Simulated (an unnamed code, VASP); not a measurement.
# Two plane-wave programs on CsPbBr3

```
CELL_PARAMETERS angstrom
8.24400 0.00000 0.00000
0.00000 11.73510 0.00000
0.00000 0.00000 8.19820
ATOMIC_POSITIONS crystal
Cs 0.53100 0.25000 0.00702
Cs 0.96900 0.75000 0.50702
Cs 0.03100 0.25000 0.49298
Cs 0.46900 0.75000 0.99298
Pb 0.00000 0.50000 0.00000
Pb 0.50000 0.50000 0.50000
Pb 0.50000 0.00000 0.50000
Pb 0.00000 0.00000 0.00000
Br 0.29347 0.47611 0.20607
Br 0.20653 0.52389 0.70607
Br 0.79347 0.02389 0.29393
Br 0.70653 0.97611 0.79393
Br 0.70653 0.52389 0.79393
Br 0.79347 0.47611 0.29393
Br 0.20653 0.97611 0.70607
Br 0.29347 0.02389 0.20607
Br 0.00370 0.75000 0.04550
Br 0.49630 0.25000 0.54550
Br 0.50370 0.75000 0.45450
Br 0.99630 0.25000 0.95450
```

Alike in both runs: task electric field gradients; functional PBE; k mesh 4 × 3 × 4; occupations fermi-dirac, width 0.02 eV; no spin polarisation.

```csv
,VASP,unnamed code
version,VASP 6.6.1,unnamed code
potentials or method,"VASP PAW PBE potentials, release 64 (Cs_sv, Pb_d, Br)","plane-wave PAW, scalar-relativistic"
plane-wave cutoff (eV),520,420
valence electrons in the cell,176,176
```

|  | VASP | unnamed code | unnamed code less VASP |
| --- | --- | --- | --- |
| gap on the k mesh at the Fermi level (eV) | 1.80 | 1.80 | -0.005 |
| pressure (GPa) | 1.5 | 1.5 | 0.00 |
| traceless stress, the component that is largest in VASP (GPa) | 0.08 | 0.08 | 0.000 |
| rms of the force components (eV/Å) | 0.038 | 0.036 | -0.0017 |
| size of Vzz on the site where it differs most (V/Å²) | 196.6 | 205.8 | +9.19 |

Atom by atom the forces differ by 0.002 eV/Å (rms over components). With one functional, cell and mesh, what is left measures potentials, basis and numerics.

Spin-orbit coupling is off throughout.

How long it took:

|  | VASP | unnamed code |
| --- | --- | --- |
| wall time | not given | 146 s |
| run on | 4 cores (one MPI rank each) | 2 threads |
| processor | Intel Xeon Platinum 8259CL (Skylake/Cascade Lake) | Arm Neoverse N1 |
| launch command | `mpirun -np 4 vasp_std > vasp.out` | `dft run input.yaml --threads 2 --pin off --max-ram 5120MiB --backend cpu --events-out ev --progress --plain --runs-dir out` |

Each run was timed once on a shared host, so it is rough. A run may also have computed things that aren't shown. The unnamed code was a development build.
